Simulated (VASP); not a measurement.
# InP (Fm-3m) in VASP: a series of runs

Runs on InP. Level: LDA. Tasks: elastic constants, vibrations by perturbation theory.

Everything below comes from runs of VASP 6.6.1. Logs are shortened: lines on timing, memory, paths and dates and some standing lists are left out, and cuts for length are marked.

**1. The cell of the first run**

Symmetry: Fm-3m, No. 225, cubic system. The conventional cell has a = 5.020 Å, b = 5.020 Å, c = 5.020 Å, α = 90.00°, β = 90.00°, γ = 90.00°. In (site symmetry m-3m) has 6 P at 2.51 Å within 3.3 Å. Within 3.3 Å of P (site symmetry m-3m) lie 6 In at 2.51 Å.

**2. Elastic constants, LDA**

INCAR reads:

```
PREC = Accurate
ENCUT = 600
EDIFF = 1E-8
ISMEAR = -1
SIGMA = 0.15
LREAL = F
LASPH = T
NELM = 60
ALGO = Normal
ISIF = 3
LWAVE = F
LCHARG = F
IBRION = 6
NFREE = 2
POTIM = 0.015
NSW = 1
```

KPOINTS reads:

```
regular mesh
0
Gamma
  14 14 14
```

POSCAR reads:

```
InP
1.0
    0.0000000000      2.5099681019      2.5099681019
    2.5099681019      0.0000000000      2.5099681019
    2.5099681019      2.5099681019      0.0000000000
In P
1 1
Direct
    0.0000000000      0.0000000000      0.0000000000
    0.5000000000      0.5000000000      0.5000000000
```

Potentials or basis: VASP PAW LDA potentials, release 64 (In_d, P).

Command:

```
cat potpaw_LDA.64/In_d/POTCAR potpaw_LDA.64/P/POTCAR > POTCAR
mpirun -np 1 vasp_std > vasp.out
```

OUTCAR:

```text
PREC = Accurate
   ENCUT = 600
   EDIFF = 1E-8
   ISMEAR = -1
   LREAL = F
   LASPH = T
   NELM = 60
   ISIF = 3
   IBRION = 6
   NFREE = 2
   POTIM = 0.015
   NSW = 1

 ion  position               nearest neighbor table
   1  0.000  0.000  0.000-   2 2.51   2 2.51   2 2.51   2 2.51   2 2.51   2 2.51
   2  0.500  0.500  0.500-   1 2.51   1 2.51   1 2.51   1 2.51   1 2.51   1 2.51

  LATTYP: Found a face centered cubic cell.
 ALAT       =     5.0199362038

  Lattice vectors:

 A1 = (   0.0000000000,   2.5099681019,   2.5099681019)
 A2 = (   2.5099681019,   0.0000000000,   2.5099681019)
 A3 = (   2.5099681019,   2.5099681019,   0.0000000000)

Analysis of symmetry for initial positions (statically):
=====================================================================
 Subroutine PRICEL returns:
 Original cell was already a primitive cell.

 Routine SETGRP: Setting up the symmetry group for a
 face centered cubic supercell.

 Subroutine GETGRP returns: Found 48 space group operations
 (whereof 48 operations were pure point group operations)
 out of a pool of 48 trial point group operations.

The static configuration has the point symmetry O_h .

Analysis of symmetry for dynamics (positions and initial velocities):
=====================================================================
 Subroutine PRICEL returns:
 Original cell was already a primitive cell.

 Routine SETGRP: Setting up the symmetry group for a
 face centered cubic supercell.

 Subroutine GETGRP returns: Found 48 space group operations
 (whereof 48 operations were pure point group operations)
 out of a pool of 48 trial point group operations.

The dynamic configuration has the point symmetry O_h .

 Subroutine INISYM returns: Found 48 space group operations
 (whereof 48 operations are pure point group operations),
 and found     1 'primitive' translations

----------------------------------------------------------------------------------------

                                     Primitive cell

  volume of cell :      31.6253

  direct lattice vectors                    reciprocal lattice vectors
     0.000000000  2.509968102  2.509968102    -0.199205719  0.199205719  0.199205719
     2.509968102  0.000000000  2.509968102     0.199205719 -0.199205719  0.199205719
     2.509968102  2.509968102  0.000000000     0.199205719  0.199205719 -0.199205719

  length of vectors
     3.549630931  3.549630931  3.549630931     0.345034426  0.345034426  0.345034426

  position of ions in fractional coordinates (direct lattice)
     0.000000000  0.000000000  0.000000000
     0.500000000  0.500000000  0.500000000

  ion indices of the primitive-cell ions
   primitive index   ion index
                 1           1
                 2           2

----------------------------------------------------------------------------------------

 KPOINTS: regular mesh

Automatic generation of k-mesh.
 Grid dimensions read from file:
 generate k-points for:   14   14   14

 Generating k-lattice:

  Cartesian coordinates                     Fractional coordinates (reciprocal lattice)
    -0.014228980  0.014228980  0.014228980     0.071428571  0.000000000  0.000000000
     0.014228980 -0.014228980  0.014228980     0.000000000  0.071428571  0.000000000
     0.014228980  0.014228980 -0.014228980     0.000000000  0.000000000  0.071428571

  Length of vectors
[... 110 lines left out ...]
  -------------------------------------------------------------------------------------
  Total        6.9613027      6.9613027      6.9613027      0.0000000      0.0000000      0.0000000
  in kB      352.6683615    352.6683615    352.6683615      0.0000000      0.0000000      0.0000000
  external PRESSURE =     352.6683615 kB  Pullay stress =       0.0000000 kB
[... 89 lines left out ...]
  FREE ENERGIE OF THE ION-ELECTRON SYSTEM (eV)
  ---------------------------------------------------
  free  energy   TOTEN  =        -8.5115606190 eV

  energy  without entropy=       -8.4602868892  energy(sigma->0) =       -8.48592375

[... ionic steps 4 to 14 ...]

--------------------------------------- Ionic step       15  -------------------------------------------

 number of electron      17.9999998 magnetization

------------------------ aborting loop because EDIFF is reached ----------------------------------------
[... 67 lines left out ...]
--------------------------------------- Ionic step       17  -------------------------------------------

 number of electron      17.9999995 magnetization

 Free energy of the ion-electron system (eV)
  ---------------------------------------------------
  ext. energy  EPLUGINS =         0.00000000
  ---------------------------------------------------
  free energy    TOTEN  =        -8.62573405 eV

  energy without entropy =       -8.57332042  energy(sigma->0) =       -8.59952724

 E-fermi :  11.1506     XC(G=0): -12.0400

 val. band max:       11.1394836646   @ k =   0.0000  -0.4286   0.3571
 cond. band min:      11.2418809398   @ k =   0.3571   0.0714   0.5000
 fundamental gap:      0.1023972753
 Fermi energy:        11.1505661687

 k-point     1 :       0.0000    0.0000    0.0000
  band No.  band energies     occupation
      1      -3.7271      2.00000
      2      -3.7266      2.00000
      3      -3.6820      2.00000
      4      -3.6820      2.00000
      5      -3.6818      2.00000
      6      -3.5411      2.00000
      7      10.5161      1.97130
      8      10.5164      1.97125
      9      10.5164      1.97125
     10      14.2815      0.00000
     11      18.2527      0.00000
     12      18.2527      0.00000
     13      18.2532      0.00000
[... 354 lines left out ...]
  band No.  band energies     occupation
      1      -3.9891      2.00000
      2      -3.7379      2.00000
      3      -3.7291      2.00000
      4      -3.5954      2.00000
      5      -3.5432      2.00000
      6      -2.1405      2.00000
      7       6.8322      2.00000
      8       9.5444      1.99996
      9      10.2142      1.99612
     10      13.8300      0.00000
     11      15.9542      0.00000
     12      17.5871      0.00000
     13      18.1362      0.00000

 [... further k-points ...]

------------------------ aborting loop because EDIFF is reached ----------------------------------------

  FORCE on cell =-STRESS in cart. coord.  units (eV):
  Direction    XX          YY          ZZ          XY          YZ          ZX
  --------------------------------------------------------------------------------------
  -------------------------------------------------------------------------------------
  Total        6.9752280      6.9593839      6.9593839      0.0000000     -0.0000000      0.0000000
  in kB      353.3738347    352.5711490    352.5711490      0.0000000     -0.0000000      0.0000000
  external PRESSURE =     352.8387109 kB  Pullay stress =       0.0000000 kB
[... 17 lines left out ...]
  FREE ENERGIE OF THE ION-ELECTRON SYSTEM (eV)
  ---------------------------------------------------
  free  energy   TOTEN  =        -8.6257340478 eV

  energy  without entropy=       -8.5733204245  energy(sigma->0) =       -8.59952724

 INTERNAL STRAIN TENSORS FROM STRAINED CELLS
 ============================================

 INTERNAL STRAIN TENSOR FOR ION    1 for displacements in x,y,z  (eV/Angst):
          X           Y           Z          XY          YZ          ZX
  --------------------------------------------------------------------------------
  x     0.00000    -0.00000    -0.00000     0.00000    -0.00000     0.00000
  y    -0.00000     0.00000     0.00000    -0.00000     0.00000     0.00000
  z     0.00000     0.00000     0.00000     0.00000    -0.00000     0.00000

 INTERNAL STRAIN TENSORS FROM DISPLACED ATOMS
 ============================================

 INTERNAL STRAIN TENSOR FOR ION    1 for displacements in x,y,z  (eV/Angst):
          X           Y           Z          XY          YZ          ZX
  --------------------------------------------------------------------------------
  x     0.00000     0.00000     0.00000     0.00000     0.00000     0.00000
  y     0.00000     0.00000     0.00000     0.00000     0.00000     0.00000
  z     0.00000     0.00000     0.00000     0.00000     0.00000     0.00000

 INTERNAL STRAIN TENSOR FOR ION    2 for displacements in x,y,z  (eV/Angst):
          X           Y           Z          XY          YZ          ZX
  --------------------------------------------------------------------------------
  x     0.00000     0.00000     0.00000     0.00000     0.00000     0.00000
  y     0.00000     0.00000     0.00000     0.00000     0.00000     0.00000
  z     0.00000     0.00000     0.00000     0.00000     0.00000     0.00000

 Eigenvectors and eigenvalues of the dynamical matrix
 ----------------------------------------------------

   1 f  =    9.310381 THz    58.498851 2PiTHz  310.560892 cm-1    38.504626 meV
             X         Y         Z           dx          dy          dz
      0.000000  0.000000  0.000000     0.000000    0.460693    0.000000
      2.509968  2.509968  2.509968     0.000000   -0.887559    0.000000
[... 21 lines left out ...]
   6 f/i=    0.002415 THz     0.015174 2PiTHz    0.080558 cm-1     0.009988 meV
             X         Y         Z           dx          dy          dz
      0.000000  0.000000  0.000000     0.000000    0.000000    0.887559
      2.509968  2.509968  2.509968     0.000000    0.000000    0.460693

--------------------------------------------------------------------------------------------------------

 ELASTIC MODULI CONTR FROM IONIC RELAXATION (kBar)
 Direction    XX          YY          ZZ          XY          YZ          ZX
 --------------------------------------------------------------------------------
 XX           0.0000      0.0000      0.0000      0.0000      0.0000      0.0000
 YY           0.0000      0.0000      0.0000      0.0000      0.0000      0.0000
 ZZ           0.0000      0.0000      0.0000      0.0000      0.0000      0.0000
 XY           0.0000      0.0000      0.0000      0.0000      0.0000      0.0000
 YZ           0.0000      0.0000      0.0000      0.0000      0.0000      0.0000
 ZX           0.0000      0.0000      0.0000      0.0000      0.0000      0.0000
 --------------------------------------------------------------------------------

 TOTAL ELASTIC MODULI (kBar)
 Direction    XX          YY          ZZ          XY          YZ          ZX
 --------------------------------------------------------------------------------
 XX        4267.0360    851.3371    851.3371      0.0000      0.0000      0.0000
 YY         851.3371   4267.0360    851.3371      0.0000     -0.0000      0.0000
 ZZ         851.3371    851.3371   4267.0360     -0.0000      0.0000     -0.0000
 XY           0.0000      0.0000     -0.0000    351.4908     -0.0000     -0.0000
 YZ           0.0000     -0.0000      0.0000     -0.0000    351.4908     -0.0000
 ZX           0.0000      0.0000     -0.0000     -0.0000     -0.0000    351.4908
 --------------------------------------------------------------------------------
```

It took 59 min on 1 thread of Intel Xeon Platinum 8375C at 2.90GHz (Ice Lake), shared host; peak memory 0.69 GiB.

What came out:

```
Elastic constants C11, C12, C44                         : 462, 120, 35 GPa
Voigt bulk modulus                                      : 234 GPa
Highest phonon frequency at Γ, LO-TO splitting left out : 311 cm⁻¹
```

Phonon frequencies in cm⁻¹ (negative: imaginary):
```csv
q point,frequencies
"(0.000, 0.000, 0.000)",0 0 0 311 311 311
```

Elastic tensor in Voigt notation (GPa, in the Cartesian axes of the cell as first typed):
```
462 120 120   0   0   0
120 462 120   0   0   0
120 120 462   0   0   0
  0   0   0  35   0   0
  0   0   0   0  35   0
  0   0   0   0   0  35
```

Clamped-ion elastic tensor (GPa):
```
462 120 120   0   0   0
120 462 120   0   0   0
120 120 462   0   0   0
  0   0   0  35   0   0
  0   0   0   0  35   0
  0   0   0   0   0  35
```

Note on the elastic constants: the cell is under a pressure of 35.3 GPa, the mean of the first three numbers on the first "in kB" line of OUTCAR. VASP's IBRION = 6 tables leave the pressure out of the nine constants of the upper-left block (C11, C12, …, C33). This is a convention, and it matters only for a stressed cell: the moduli and the test of stability need the slopes of stress against strain, which include it. So 35.3 GPa was added to those nine, and the others, such as C44, are unchanged. That makes C11 462 GPa in place of 427, and the Voigt bulk modulus 234 GPa in place of 199. The table in the OUTCAR excerpt is as VASP printed it.

Caveat: the cell is under stress, which shifts elastic constants; spin-orbit coupling is left out, which moves the levels of the heavy elements.

[end of part 1 of 3]
